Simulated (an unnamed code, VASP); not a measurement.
Two plane-wave programs on Co2W

```xyz
6
Lattice="2.6287 0.0000 0.0000 -1.3144 2.2766 0.0000 0.0000 0.0000 12.7842" Properties=species:S:1:pos:R:3 pbc="T T T"
Co    1.3144    0.7589    7.4575
Co    1.3144    0.7589   11.7189
Co    0.0000    1.5177    1.0654
Co    0.0000    1.5177    5.3268
W     1.3144    0.7589    3.1961
W     0.0000    1.5177    9.5882
```

Alike in both runs: task single point; functional PBE; k mesh 6 × 6 × 2; occupations gaussian, width 0.1 eV; collinear spin.

|  | VASP | unnamed code |
| --- | --- | --- |
| version | VASP 6.6.1 | unnamed code |
| potentials or method | VASP PAW PBE potentials, release 64 (Co, W_sv) | scalar-relativistic, plane waves, PAW |
| plane-wave cutoff (eV) | 520 | 420 |
| valence electrons in the cell | 64 | 96 |

VASP gave:

```
gap on the k mesh at the Fermi level (eV)                     : none
pressure (GPa)                                                : 1.0
traceless stress, the component that is largest in VASP (GPa) : -9.97
rms of the force components (eV/Å)                            : 0.224
net moment per atom (μB)                                      : 0.35
size of the moment on the site where the two differ most (μB) : 0.17
```

Question: Estimate the unnamed code's values.

Answer: gap on the k mesh at the Fermi level (eV): none; pressure (GPa): 0.5; traceless stress, the component that is largest in VASP (GPa): -9.68; rms of the force components (eV/Å): 0.222; net moment per atom (μB): 0.35; size of the moment on the site where the two differ most (μB): 0.13.

Site moments also hang on the region over which each program counts them. Atom by atom the forces differ by 0.002 eV/Å (rms over components). A gap of «none» marks a metal or a gap that the smearing closes. VASP's potentials hold 64 valence electrons a cell and the unnamed code's 96, so a difference there can come from the potentials and not from the codes.

The k mesh is coarse, so the values compare programs but aren't converged. Neither program's run includes spin-orbit coupling.

Run times:

- unnamed code: 12 s of wall time on 1 thread of an Intel Xeon Platinum 8375C (Ice Lake), started by `dft run input.yaml --threads 1 --pin off --max-ram 2560MiB --backend cpu --events-out ev --progress --plain --runs-dir out`.

Each time is that of a single run on a shared host, so it is rough. A time includes anything else that the run computed. The unnamed code was a development build. These times show the scale of the cost.
